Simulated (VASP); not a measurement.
# SiO2 (P4_12_12) in VASP: a series of runs

The runs below take SiO2 through single point, relaxation of cell and atoms, with RPBE, r2SCAN, BLYP.

All numbers are computed with VASP 6.6.1; they aren't measurements. Logs are shortened: lines on timing, memory, paths and dates and some standing lists are left out, and cuts for length are marked.

### 1 The cell of the first run

The structure is tetragonal, space group P4_12_12 (No. 92). The conventional cell has a = 4.982 Å, b = 4.982 Å, c = 6.963 Å, α = 90.00°, β = 90.00°, γ = 90.00°. Si (site symmetry 2) has 4 O at 1.60 to 1.61 Å within 2.1 Å. Within 2.1 Å of O (site symmetry 1) lie 2 Si at 1.60 to 1.61 Å.

### 2 Single point, RPBE

The input, INCAR:

```
PREC = Accurate
ENCUT = 600
EDIFF = 1E-6
ISMEAR = -1
SIGMA = 0.05
LREAL = False
LASPH = True
NELM = 120
ALGO = Normal
ISIF = 2
LWAVE = False
LCHARG = False
GGA = RP
NBANDS = 44
GGA_COMPAT = False
```

The input, KPOINTS:

```
regular mesh
0
Gamma
  6 6 4
```

The input, POSCAR:

```
SiO2
1.0
    4.9820000000      0.0000000000      0.0000000000
    0.0000000000      4.9820000000      0.0000000000
    0.0000000000      0.0000000000      6.9630000000
Si O
4 8
Direct
    0.7989700000      0.2010300000      0.7500000000
    0.7010300000      0.7010300000      0.5000000000
    0.2010300000      0.7989700000      0.2500000000
    0.2989700000      0.2989700000      0.0000000000
    0.1034700000      0.2398900000      0.8218700000
    0.2601100000      0.6034700000      0.0718700000
    0.8965300000      0.7601100000      0.3218700000
    0.7398900000      0.3965300000      0.5718700000
    0.6034700000      0.2601100000      0.9281300000
    0.7601100000      0.8965300000      0.6781300000
    0.3965300000      0.7398900000      0.4281300000
    0.2398900000      0.1034700000      0.1781300000
```

Potentials or basis: VASP PAW PBE potentials, release 64 (Si, O).

Command:

```
$ cat potpaw_PBE.64/Si/POTCAR potpaw_PBE.64/O/POTCAR > POTCAR
$ mpirun -np 1 vasp_std > vasp.out
```

OUTCAR:

```text
PREC = Accurate
   ENCUT = 600
   EDIFF = 1E-6
   ISMEAR = -1
   LREAL = False
   LASPH = True
   NELM = 120
   ISIF = 2
   GGA = RP

 ion  position               nearest neighbor table
   1  0.799  0.201  0.750-   8 1.60   9 1.60   5 1.61  10 1.61   2 3.08   4 3.08   2 3.08   4 3.08

   2  0.701  0.701  0.500-   7 1.60  10 1.60   8 1.61  11 1.61   1 3.08   3 3.08   1 3.08   3 3.08

   3  0.201  0.799  0.250-   6 1.60  11 1.60   7 1.61  12 1.61   2 3.08   4 3.08   4 3.08   2 3.08

   4  0.299  0.299  0.000-   5 1.60  12 1.60   9 1.61   6 1.61   1 3.08   3 3.08   3 3.08   1 3.08

   5  0.103  0.240  0.822-   4 1.60   1 1.61
   6  0.260  0.603  0.072-   3 1.60   4 1.61
   7  0.897  0.760  0.322-   2 1.60   3 1.61
   8  0.740  0.397  0.572-   1 1.60   2 1.61
   9  0.603  0.260  0.928-   1 1.60   4 1.61
  10  0.760  0.897  0.678-   2 1.60   1 1.61
  11  0.397  0.740  0.428-   3 1.60   2 1.61
  12  0.240  0.103  0.178-   4 1.60   3 1.61

  LATTYP: Found a simple tetragonal cell.
 ALAT       =     4.9820000000
 C/A-ratio  =     1.3976314733

  Lattice vectors:

 A1 = (   4.9820000000,   0.0000000000,   0.0000000000)
 A2 = (   0.0000000000,   4.9820000000,   0.0000000000)
 A3 = (   0.0000000000,   0.0000000000,   6.9630000000)

Analysis of symmetry for initial positions (statically):
=====================================================================
 Subroutine PRICEL returns:
 Original cell was already a primitive cell.

 Routine SETGRP: Setting up the symmetry group for a
 simple tetragonal supercell.

 Subroutine GETGRP returns: Found  8 space group operations
 (whereof  2 operations were pure point group operations)
 out of a pool of 16 trial point group operations.

The static configuration has the point symmetry C_2 .
 The point group associated with its full space group is D_4 .

Analysis of symmetry for dynamics (positions and initial velocities):
=====================================================================
 Subroutine PRICEL returns:
 Original cell was already a primitive cell.

 Routine SETGRP: Setting up the symmetry group for a
 simple tetragonal supercell.

 Subroutine GETGRP returns: Found  8 space group operations
 (whereof  2 operations were pure point group operations)
 out of a pool of 16 trial point group operations.

The dynamic configuration has the point symmetry C_2 .
[... 129 lines left out ...]
   TEBEG  =    0.0;   TEEND  =   0.0 temperature during run
   PSTRESS=    0.0 pullay stress
   NELECT =      64.0000    total number of electrons
   NUPDOWN=      -1.0000    fix difference up-down
   EMIN   =  10.00;   EMAX   =-10.00  energy-range for DOS
   EFERMI =   0.00;   METHOD = LEGACY
   ISMEAR =    -1;   SIGMA  =   0.05  broadening in eV -4-tet -1-fermi 0-gaus
   EFERMI_NEDOS =   21; number of points for ismear=-14 and -15
   IALGO  =     38    algorithm
   IMIX   =      4    mixing-type and parameters
     AMIX     =   0.40;   BMIX     =  1.00
     AMIX_MAG =   1.60;   BMIX_MAG =  1.00
  volume/ion in A,a.u.               =      14.40        97.19
  Fermi-wavevector in a.u.,A,eV,Ry     =   1.175620  2.221599 18.804365  1.382082
  Thomas-Fermi vector in A             =   2.311997
   LORBIT       =      0    0 simple, 1 ext, 2 COOP (PROOUT), +10 PAW based schemes
   GGA     = RP    functional components
   LHFCALC =     F    Hartree Fock is set to
   AEXX    =    0.0000 exact exchange contribution
   IVDW    =     0    specifies the selected vdW correction
   LEPSILON=     F    determine dielectric tensor
   LRPA    =     F    only Hartree local field effects (RPA)
 non-spin polarized calculation
  energy-cutoff  :      600.00
  volume of cell :      172.82
 maximum number of plane-waves:      5796
 NGX is ok and might be reduce to    40

 number of electron      63.9999987 magnetization

 Free energy of the ion-electron system (eV)
  ---------------------------------------------------
  ext. energy  EPLUGINS =         0.00000000
  ---------------------------------------------------
  free energy    TOTEN  =       -91.05379107 eV

  energy without entropy =      -91.05379107  energy(sigma->0) =      -91.05379107

 E-fermi :   1.3304     XC(G=0):  -8.0729

 val. band max:        0.2229072121   @ k =   0.0000   0.0000   0.0000
 cond. band min:       6.1936269804   @ k =   0.0000   0.0000   0.0000
 fundamental gap:      5.9707197683
 Fermi energy:         1.3303700133

 k-point     1 :       0.0000    0.0000    0.0000
  band No.  band energies     occupation
      1     -19.3419      2.00000
      2     -18.4476      2.00000
      3     -18.4476      2.00000
      4     -17.2933      2.00000
      5     -17.2413      2.00000
      6     -17.2382      2.00000
[... 1117 lines left out ...]
     43      11.9663      0.00000
     44      11.9665      0.00000

 [... further k-points ...]

------------------------ aborting loop because EDIFF is reached ----------------------------------------

  FORCE on cell =-STRESS in cart. coord.  units (eV):
  Direction    XX          YY          ZZ          XY          YZ          ZX
  --------------------------------------------------------------------------------------
  -------------------------------------------------------------------------------------
  Total        9.0328663      9.0328663      9.6548030      0.0000000      0.0000000      0.0000000
  in kB       83.7398779     83.7398779     89.5055894      0.0000000      0.0000000      0.0000000
  external PRESSURE =      85.6617818 kB  Pullay stress =       0.0000000 kB

 VOLUME and BASIS-vectors are now :
 -----------------------------------------------------------------------------
  energy-cutoff  :      600.00
  volume of cell :      172.82
      direct lattice vectors                 reciprocal lattice vectors
     4.982000000  0.000000000  0.000000000     0.200722601  0.000000000  0.000000000
     0.000000000  4.982000000  0.000000000     0.000000000  0.200722601  0.000000000
     0.000000000  0.000000000  6.963000000     0.000000000  0.000000000  0.143616257

 POSITION                                       TOTAL-FORCE (eV/Angst)
 -----------------------------------------------------------------------------------
      3.98047      1.00153      5.22225         0.119189     -0.119189      0.000000
      3.49253      3.49253      3.48150        -0.119189     -0.119189      0.000000
      1.00153      3.98047      1.74075        -0.119189      0.119189      0.000000
      1.48947      1.48947      0.00000         0.119189      0.119189      0.000000
      0.51549      1.19513      5.72268         0.150920     -0.089877     -0.477683
      1.29587      3.00649      0.50043         0.089877      0.150920     -0.477683
      4.46651      3.78687      2.24118        -0.150920      0.089877     -0.477683
      3.68613      1.97551      3.98193        -0.089877     -0.150920     -0.477683
      3.00649      1.29587      6.46257         0.150920      0.089877      0.477683
      3.78687      4.46651      4.72182         0.089877     -0.150920      0.477683
      1.97551      3.68613      2.98107        -0.150920     -0.089877      0.477683
      1.19513      0.51549      1.24032        -0.089877      0.150920      0.477683
 -----------------------------------------------------------------------------------
    total drift:                                0.000000     -0.000000     -0.000000

  FREE ENERGIE OF THE ION-ELECTRON SYSTEM (eV)
  ---------------------------------------------------
  free  energy   TOTEN  =       -91.0537910653 eV

  energy  without entropy=      -91.0537910653  energy(sigma->0) =      -91.05379107
```

Run time: 7.6 min. Hardware: 1 thread of Oxide Virtual Turin-like, shared host; peak memory 0.36 GiB.

Results:

| Property | Result |
| --- | --- |
| Free energy | -91.0538 eV |
| Pressure | 8.6 GPa |
| Largest force | 0.509 eV/Å |
| Band gap on the k mesh | 5.97 eV |

Forces on the atoms (eV/Å):
```
Si   0.119 -0.119  0.000
Si  -0.119 -0.119  0.000
Si  -0.119  0.119  0.000
Si   0.119  0.119  0.000
O    0.151 -0.090 -0.478
O    0.090  0.151 -0.478
O   -0.151  0.090 -0.478
O   -0.090 -0.151 -0.478
O    0.151  0.090  0.478
O    0.090 -0.151  0.478
O   -0.151 -0.090  0.478
O   -0.090  0.151  0.478
```

Levels at points of the mesh, in eV from the valence-band top:
| k point | band 30 | band 31 | band 32 | band 33 | band 34 | band 35 |
| --- | --- | --- | --- | --- | --- | --- |
| (0.00, 0.00, 0.00) | -0.27 | -0.27 | 0.00 | 5.97 | 9.03 | 9.03 |
| (0.50, 0.00, 0.00) | -0.64 | -0.47 | -0.47 | 8.00 | 8.00 | 9.50 |
| (0.50, 0.50, 0.00) | -0.60 | -0.55 | -0.55 | 8.96 | 8.96 | 9.08 |
| (0.00, 0.00, 0.50) | -0.51 | -0.39 | -0.39 | 7.20 | 7.20 | 9.65 |
| (0.50, 0.00, 0.50) | -0.94 | -0.17 | -0.17 | 8.31 | 8.31 | 9.20 |
| (0.50, 0.50, 0.50) | -0.64 | -0.64 | -0.64 | 9.48 | 9.48 | 9.48 |

Caveat: the cell stands under pressure; the PAW data sets were made with another functional, which shifts forces and pressure a little.

(Part 1 of 2 ends here.)
